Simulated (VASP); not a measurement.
# Rh (Fm-3m) in VASP: single point with PBEsol

Aim: the single point of Rh with PBEsol.

All numbers are computed with VASP 6.6.1; they aren't measurements. Logs are shortened: lines on timing, memory, paths and dates and some standing lists are left out, and cuts for length are marked.

## Step 1: The cell of the first run

It takes space group Fm-3m (No. 225, cubic). The conventional cell has a = 3.781 Å, b = 3.781 Å, c = 3.781 Å, α = 90.00°, β = 90.00°, γ = 90.00°. Rh (site symmetry m-3m) has 12 Rh at 2.67 Å within 3.5 Å.

## Step 2: Single point, PBEsol

INCAR

```
PREC = Accurate
ENCUT = 500
EDIFF = 1E-6
ISMEAR = 0
SIGMA = 0.15
LREAL = F
LASPH = T
NELM = 120
ALGO = Normal
ISIF = 2
LWAVE = F
LCHARG = F
GGA = PS
NBANDS = 14
GGA_COMPAT = F
```

KPOINTS

```
regular mesh
0
Gamma
  16 16 16
```

POSCAR

```
Rh
1.0
   -0.0000022001      1.8903612336      1.8903748516
    1.8903316638     -0.0000010150      1.8903692794
    1.8903338976      1.8903633574     -0.0000091160
Rh
1
Direct
    0.0000000000      0.0000000000      0.0000000000
```

Potentials or basis: VASP PAW PBE potentials, release 64 (Rh_pv).

On the command line:

```bash
cat potpaw_PBE.64/Rh_pv/POTCAR > POTCAR
mpirun -np 1 vasp_std > vasp.out
```

OUTCAR:

```text
PREC = Accurate
   ENCUT = 500
   EDIFF = 1E-6
   ISMEAR = 0
   LREAL = F
   LASPH = T
   NELM = 120
   ISIF = 2
   GGA = PS

 ion  position               nearest neighbor table
   1  0.000  0.000  0.000-

  LATTYP: Found a body centered tetragonal cell.
 ALAT       =     2.6733888491
 C/A-ratio  =     1.4141855057

  Lattice vectors:

 A1 = (  -1.8903316638,   0.0000010150,  -1.8903692794)
 A2 = (  -1.8903360977,  -0.0000021238,   1.8903839676)
 A3 = (   1.8903338976,   1.8903633574,  -0.0000091160)

Analysis of symmetry for initial positions (statically):
=====================================================================
 Subroutine PRICEL returns:
 Original cell was already a primitive cell.

 Routine SETGRP: Setting up the symmetry group for a
 body centered tetragonal supercell.

 Subroutine GETGRP returns: Found 16 space group operations
 (whereof 16 operations were pure point group operations)
 out of a pool of 16 trial point group operations.

The static configuration has the point symmetry D_4h.

Analysis of symmetry for dynamics (positions and initial velocities):
=====================================================================
 Subroutine PRICEL returns:
 Original cell was already a primitive cell.

 Routine SETGRP: Setting up the symmetry group for a
 body centered tetragonal supercell.

 Subroutine GETGRP returns: Found 16 space group operations
 (whereof 16 operations were pure point group operations)
 out of a pool of 16 trial point group operations.

The dynamic configuration has the point symmetry D_4h.

 Subroutine INISYM returns: Found 16 space group operations
 (whereof 16 operations are pure point group operations),
 and found     1 'primitive' translations

----------------------------------------------------------------------------------------

                                     Primitive cell

  volume of cell :      13.5102

  direct lattice vectors                    reciprocal lattice vectors
    -0.000002200  1.890361234  1.890374852    -0.264502588  0.264499742  0.264497467
     1.890331664 -0.000001015  1.890369279     0.264504643 -0.264499246  0.264497648
     1.890333898  1.890363357 -0.000009116     0.264502433  0.264499241 -0.264497028

  length of vectors
     2.673384124  2.673359275  2.673356667     0.458127321  0.458128326  0.458126689

  position of ions in fractional coordinates (direct lattice)
     0.000000000  0.000000000  0.000000000

  ion indices of the primitive-cell ions
[... 82 lines left out ...]
   POTIM  = 0.5000    time-step for ionic-motion
   TEBEG  =    0.0;   TEEND  =   0.0 temperature during run
   PSTRESS=    0.0 pullay stress
   NELECT =      15.0000    total number of electrons
   NUPDOWN=      -1.0000    fix difference up-down
   EMIN   =  10.00;   EMAX   =-10.00  energy-range for DOS
   EFERMI =   0.00;   METHOD = LEGACY
   ISMEAR =     0;   SIGMA  =   0.15  broadening in eV -4-tet -1-fermi 0-gaus
   EFERMI_NEDOS =   21; number of points for ismear=-14 and -15
   IALGO  =     38    algorithm
   IMIX   =      4    mixing-type and parameters
     AMIX     =   0.40;   BMIX     =  1.00
     AMIX_MAG =   1.60;   BMIX_MAG =  1.00
  volume/ion in A,a.u.               =      13.51        91.17
  Fermi-wavevector in a.u.,A,eV,Ry     =   1.695188  3.203441 39.098558  2.873663
  Thomas-Fermi vector in A             =   2.776277
   LORBIT       =      0    0 simple, 1 ext, 2 COOP (PROOUT), +10 PAW based schemes
   GGA     = PS    functional components
   LHFCALC =     F    Hartree Fock is set to
   AEXX    =    0.0000 exact exchange contribution
   IVDW    =     0    specifies the selected vdW correction
   LEPSILON=     F    determine dielectric tensor
   LRPA    =     F    only Hartree local field effects (RPA)
 non-spin polarized calculation
 Gauss-broadening in eV      SIGMA  =   0.15
  energy-cutoff  :      500.00
  volume of cell :       13.51
 maximum number of plane-waves:       360
   NGX =  9   NGY =  9   NGZ =  9

 number of electron      15.0000027 magnetization

 Free energy of the ion-electron system (eV)
  ---------------------------------------------------
  ext. energy  EPLUGINS =         0.00000000
  ---------------------------------------------------
  free energy    TOTEN  =        -8.14478528 eV

  energy without entropy =       -8.12874929  energy(sigma->0) =       -8.13676729

 E-fermi :  12.0751     XC(G=0): -14.3309

 val. band max:       12.0683434307   @ k =  -0.3750   0.2500   0.0000
 cond. band min:      12.0754446714   @ k =  -0.1875   0.1250   0.0000
 fundamental gap:      0.0071012407
 Fermi energy:        12.0750805522

 k-point     1 :       0.0000    0.0000    0.0000
  band No.  band energies     occupation
      1     -34.2828      2.00000
      2     -34.2828      2.00000
      3     -34.2827      2.00000
      4       3.8946      2.00000
      5       8.8998      2.00000
      6       8.9000      2.00000
      7       8.9001      2.00000
      8      11.0721      2.00000
      9      11.0723      2.00000
     10      27.9983      0.00000
     11      32.3998      0.00000
     12      33.5492      0.00000
     13      33.5494      0.00000
     14      33.5499      0.00000
[... 377 lines left out ...]
      1     -34.3570      2.00000
      2     -34.3051      2.00000
      3     -34.2885      2.00000
      4       4.3144      2.00000
      5       8.6923      2.00000
      6       9.0502      2.00000
      7       9.0992      2.00000
      8      10.8772      2.00000
      9      11.0973      2.00000
     10      28.6051      0.00000
     11      31.8515      0.00000
     12      32.4066      0.00000
     13      33.6221      0.00000
     14      34.4260      0.00000

 [... further k-points ...]

------------------------ aborting loop because EDIFF is reached ----------------------------------------

  FORCE on cell =-STRESS in cart. coord.  units (eV):
  Direction    XX          YY          ZZ          XY          YZ          ZX
  --------------------------------------------------------------------------------------
  -------------------------------------------------------------------------------------
  Total       -0.0033624     -0.0037776     -0.0037776     -0.0000000      0.0000000      0.0000000
  in kB       -0.3987487     -0.4479842     -0.4479908     -0.0000001      0.0000008      0.0000021
  external PRESSURE =      -0.4315746 kB  Pullay stress =       0.0000000 kB

 VOLUME and BASIS-vectors are now :
 -----------------------------------------------------------------------------
  energy-cutoff  :      500.00
  volume of cell :       13.51
      direct lattice vectors                 reciprocal lattice vectors
    -0.000002200  1.890361234  1.890374852    -0.264502588  0.264499742  0.264497467
     1.890331664 -0.000001015  1.890369279     0.264504643 -0.264499246  0.264497648
     1.890333898  1.890363357 -0.000009116     0.264502433  0.264499241 -0.264497028

 POSITION                                       TOTAL-FORCE (eV/Angst)
 -----------------------------------------------------------------------------------
      0.00000      0.00000      0.00000        -0.000000      0.000000      0.000000
 -----------------------------------------------------------------------------------
    total drift:                                0.000000      0.000000      0.000000

  FREE ENERGIE OF THE ION-ELECTRON SYSTEM (eV)
  ---------------------------------------------------
  free  energy   TOTEN  =        -8.1447852812 eV

  energy  without entropy=       -8.1287492923  energy(sigma->0) =       -8.13676729
```

OSZICAR:

```text
N       E                     dE             d eps       ncg     rms          rms(c)
DAV:   1     0.116020365166E+03    0.11602E+03   -0.85364E+03  9808   0.112E+03
DAV:   2    -0.726047635510E+01   -0.12328E+03   -0.11795E+03 10882   0.336E+02
DAV:   3    -0.876859378871E+01   -0.15081E+01   -0.15059E+01 11758   0.407E+01
DAV:   4    -0.877402302890E+01   -0.54292E-02   -0.54289E-02 11140   0.250E+00
DAV:   5    -0.877406929150E+01   -0.46263E-04   -0.46262E-04 11584   0.203E-01    0.115E+01
DAV:   6    -0.817201582795E+01    0.60205E+00   -0.10020E+00 10396   0.138E+01    0.364E+00
DAV:   7    -0.814966382691E+01    0.22352E-01   -0.22562E-02 11236   0.184E+00    0.165E+00
DAV:   8    -0.814504875962E+01    0.46151E-02   -0.50012E-03 10216   0.975E-01    0.253E-01
DAV:   9    -0.814477941448E+01    0.26935E-03   -0.24440E-04 10162   0.222E-01    0.279E-02
DAV:  10    -0.814478497905E+01   -0.55646E-05   -0.25433E-06 11042   0.179E-02    0.636E-03
DAV:  11    -0.814478528121E+01   -0.30216E-06   -0.53488E-07  5294   0.103E-02
   1 F= -.81447853E+01 E0= -.81367673E+01  d E =-.160360E-01
```

Wall time 38 s (1 thread of Intel Xeon (Emerald Rapids), shared host); peak memory 0.17 GiB.

Results:

```yaml
Free_energy: -8.1448 eV
Pressure: 0.0 GPa
Band_gap_on_the_k_mesh: zero (an odd number of electrons rules out a gap without spin polarisation)
```

Levels at points of the mesh, in eV from the Fermi level:
| k point | band 3 | band 4 | band 5 | band 6 | band 7 | band 8 | band 9 | band 10 | band 11 | band 12 |
| --- | --- | --- | --- | --- | --- | --- | --- | --- | --- | --- |
| (0.00, 0.00, 0.00) | -46.36 | -8.18 | -3.18 | -3.18 | -3.17 | -1.00 | -1.00 | 15.92 | 20.32 | 21.47 |
| (0.50, 0.00, 0.00) | -46.47 | -6.31 | -3.25 | -3.25 | 0.60 | 0.60 | 0.64 | 8.78 | 15.43 | 20.33 |
| (0.50, 0.50, 0.00) | -46.64 | -6.51 | -6.13 | 0.58 | 1.03 | 1.03 | 3.20 | 12.46 | 13.34 | 13.34 |
| (0.00, 0.50, 0.50) | -46.64 | -6.51 | -6.13 | 0.58 | 1.03 | 1.03 | 3.20 | 12.46 | 13.34 | 13.34 |

Caveat: the PAW data sets were made with another functional, which shifts forces and pressure a little.
